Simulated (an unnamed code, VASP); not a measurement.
## One calculation of HgTe, two programs

Contents of INCAR:

```
SYSTEM = HgTe
PREC = Accurate
ENCUT = 520
EDIFF = 1E-6
ISMEAR = 0
SIGMA = 0.15
LREAL = .FALSE.
LASPH = .TRUE.
NELM = 60
ALGO = Normal
ISIF = 2
LWAVE = .FALSE.
LCHARG = .FALSE.
GGA = PS
NBANDS = 16
```

KPOINTS

```
regular mesh
0
G
  14 14 14
  0 0 0
```

File POSCAR:

```
HgTe
1.0
    0.0000000000      3.2235000000      3.2235000000
    3.2235000000      0.0000000000      3.2235000000
    3.2235000000      3.2235000000      0.0000000000
Hg Te
1 1
Direct
   -0.0067164992     -0.0067164992     -0.0067164992
    0.7500000000      0.7500000000      0.7500000000
```

Input for the unnamed code:

```yaml
crystal:
  lattice:
    - [0.0, 3.2235, 3.2235]
    - [3.2235, 0.0, 3.2235]
    - [3.2235, 3.2235, 0.0]
  atoms:
    - { symbol: Hg, position: [-0.0067164992, -0.0067164992, -0.0067164992] }
    - { symbol: Te, position: [0.75, 0.75, 0.75] }
basis:
  ecutwfc: 420
kpoints:
  mp_grid: { grid: [14, 14, 14] }
hamiltonian:
  xc: pbesol
scf:
  occupations: { method: gaussian, width: 0.15 }
output:
  forces: true
  stress: true
  eigenvalues: true
```

Change from the starting cell: all Hg atoms moved +0.075 Å, as atom 1 towards its neighbour atom 2 (Te) at 2.792 Å.

Alike in both runs: task single point; functional PBEsol; k mesh 14 × 14 × 14; occupations gaussian, width 0.15 eV; no spin polarisation.

```csv
,VASP,unnamed code
version,VASP 6.6.1,unnamed code
potentials or method,"VASP PAW PBE potentials, release 64 (Hg, Te)","scalar-relativistic, plane waves, PAW"
plane-wave cutoff (eV),520,420
valence electrons in the cell,18,36
```

```tsv
	VASP	unnamed code	unnamed code less VASP
gap on the k mesh at the Fermi level (eV)	none	none	-
pressure (GPa)	1.5	1.4	-0.12
traceless stress, the component that is largest in VASP (GPa)	0.72	0.70	-0.021
rms of the force components (eV/Å)	0.207	0.201	-0.0058
```

VASP's potentials were made for PBE, not for PBEsol. Atom by atom the forces differ by 0.006 eV/Å (rms over components). A gap of «none» marks a metal or a gap that the smearing closes. The functional is the same, so the differences come from potentials, cutoffs and numerics. VASP's potentials hold 18 valence electrons a cell and the unnamed code's 36, so a difference there can come from the potentials and not from the codes.

Spin-orbit coupling is off throughout.

Time and hardware:

- unnamed code: 40 s of wall time on 1 thread of an Arm Neoverse V1, started by `dft run input.yaml --threads 1 --pin off --max-ram 2560MiB --backend cpu --events-out ev --progress --plain --runs-dir out`.

Each run was timed once on a host shared with other jobs, which can slow it. A time includes anything else that the run computed. The unnamed code was a development build.
